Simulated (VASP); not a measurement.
CoNiO2:

```xyz
4
Lattice="3.0143 0.0000 0.0000 0.0000 3.0143 0.0000 0.0000 0.0000 4.2223" Properties=species:S:1:pos:R:3 pbc="T T T"
Ni    0.0000    0.0000    0.0000
Co    1.5072    1.5072    2.1111
O     0.0000    0.0000    2.1111
O     1.5072    1.5072    0.0000
```

Base run:

| Quantity | Value |
| --- | --- |
| Program | VASP 6.6.1 |
| Functional | PBEsol |
| Potentials or basis | VASP PAW PBE potentials, release 64 (Ni_sv_GW, Co_sv, O) |
| Cutoff | 700 eV |
| k mesh | 7 × 7 × 5 |
| Occupations | fermi-dirac, width 0.05 eV |
| Spin | collinear spin, ferromagnetic start |
| Starting moments | [1.5, 3.0, 0.0, 0.0] μB |
| Fixed moment | 4.5 μB |

Its results: pressure -12.6 GPa; site moments Ni +1.28; Co +2.52; O +0.29, +0.26 μB.

Problem. The run is repeated on the same cell with these changes: fixed moment from 4.5 μB to 2.2 μB; moments at the start from [1.5, 3.0, 0.0, 0.0] to [0.73, 1.47, 0.0, 0.0]. What comes out?

Solution. Pressure -15.5 GPa; site moments Ni -0.52; Co +2.41; O +0.18, +0.04 μB.

Caveats: the cell stands under tension; the PAW data sets were made with another functional, which shifts forces and pressure a little; the total moment is fixed, so each spin has its own Fermi level and the state may be an excited one.

Cost: of two timed runs behind this (PBEsol single point; inputs of 4 atoms), the shorter needed 4.6 min of wall time and the longer 5.4 min, on one MPI rank of Intel Xeon Platinum 8259CL (Skylake/Cascade Lake). Launch command: `mpirun -np 1 vasp_std > vasp.out`. The hosts were shared, so the times are rough.
